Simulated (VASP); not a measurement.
Wanted: the native input for a VASP 6.6.1 run.

- Task: single point
- Functional: PBE
- Potentials or basis: VASP PAW PBE potentials, release 64 (Ta_pv, Si, O)
- Cutoff: 520 eV
- k mesh: 6 × 6 × 6
- Occupations: gaussian, width 0.1 eV
- Spin: no spin polarisation
- Dipole correction: no
- Further INCAR settings: ALGO = Normal; EDIFF = 1e-06; NBANDS = 26

The structure of Ta2Si2O lies in POSCAR:

```
Ta2Si2O
1.0
    1.7046660372      0.9841893930      7.1298552011
   -1.7046660372      0.9841893930      7.1298552011
    0.0000000000     -1.9683787933      7.1298552001
Ta Si O
2 2 1
Direct
    0.7294319120      0.7294319120      0.7294319120
    0.2705680880      0.2705680880      0.2705680880
    0.1371800750      0.1371800750      0.1371800750
    0.8628199250      0.8628199250      0.8628199250
    0.0000000000      0.0000000000      0.0000000000
```

The cell was generated, and may not be a known phase.

The input as run:

INCAR

```
SYSTEM = Ta2Si2O
PREC = Accurate
ENCUT = 520
EDIFF = 1E-6
ISMEAR = 0
SIGMA = 0.1
LREAL = .FALSE.
LASPH = .TRUE.
NELM = 100
ALGO = Normal
ISIF = 2
LWAVE = .FALSE.
LCHARG = .FALSE.
GGA = PE
NBANDS = 26
```

KPOINTS

```
Automatic mesh
0
G
  6 6 6
  0 0 0
```

Potentials or basis: VASP PAW PBE potentials, release 64 (Ta_pv, Si, O).

Launch:

```bash
$ cat potpaw_PBE.64/Ta_pv/POTCAR potpaw_PBE.64/Si/POTCAR potpaw_PBE.64/O/POTCAR > POTCAR
$ mpirun -np 1 vasp_std > vasp.out
```

Results of the run:

```json
{
  "Pressure": "0.2 GPa",
  "Largest force": "0.026 eV/Å",
  "Band gap on the k mesh": "zero (bands 18 and 19 overlap by 0.55 eV)"
}
```

Caveat: spin-orbit coupling is left out, which moves the levels of the heavy elements.

Wall time 120 s on 1 thread of Intel(R) Xeon(R) 6975P-C (Granite Rapids) (shared host), peak memory 0.44 GiB.
